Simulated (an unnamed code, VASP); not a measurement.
# One calculation of AlRu5, two programs

```
CELL_PARAMETERS angstrom
2.75517 0.00000 0.00000
0.00000 2.75517 0.00000
0.00000 0.00000 10.96246
ATOMIC_POSITIONS crystal
Al 0.00000 0.00000 0.00000
Ru 0.50000 0.50000 0.16496
Ru 0.00000 0.00000 0.32670
Ru 0.50000 0.50000 0.83504
Ru 0.00000 0.00000 0.67330
Ru 0.50000 0.50000 0.50000
```

Alike in both runs: functional PBE; k mesh 6 × 6 × 2; occupations gaussian, width 0.2 eV; no spin polarisation.

The unnamed code relaxed the structure, and its values are those at the end. VASP's run is a single point on that final structure, the one shown.

|  | VASP | unnamed code |
| --- | --- | --- |
| version | VASP 6.6.1 | unnamed code |
| potentials or method | VASP PAW PBE potentials, release 64 (Al, Ru_pv) | scalar-relativistic, plane waves, PAW |
| plane-wave cutoff (eV) | 520 | 420 |
| valence electrons in the cell | 73 | 83 |

```tsv
	VASP	unnamed code	unnamed code less VASP
gap on the k mesh at the Fermi level (eV)	none	none	-
pressure (GPa)	-0.1	0.0	+0.09
rms of the force components (eV/Å)	0.010	0.009	-0.0003
```

A gap of «none» marks a metal or a gap that the smearing closes. The functional is the same, so the differences come from potentials, cutoffs and numerics. VASP's potentials hold 73 valence electrons a cell and the unnamed code's 83, so a difference there can come from the potentials and not from the codes.

The k mesh is coarse, so the values compare programs but aren't converged.

Time and hardware:

- unnamed code: 13 s of wall time on 1 thread of an Intel Xeon 6975P-C (Granite Rapids), started by `dft run input.yaml --threads 1 --pin off --max-ram 2560MiB --backend cpu --events-out ev --progress --plain --runs-dir out`.

Each run was timed once on a shared host, so it is rough. The unnamed code's time covers its whole relaxation, of 5 steps. The unnamed code was a development build. These times show the scale of the cost.
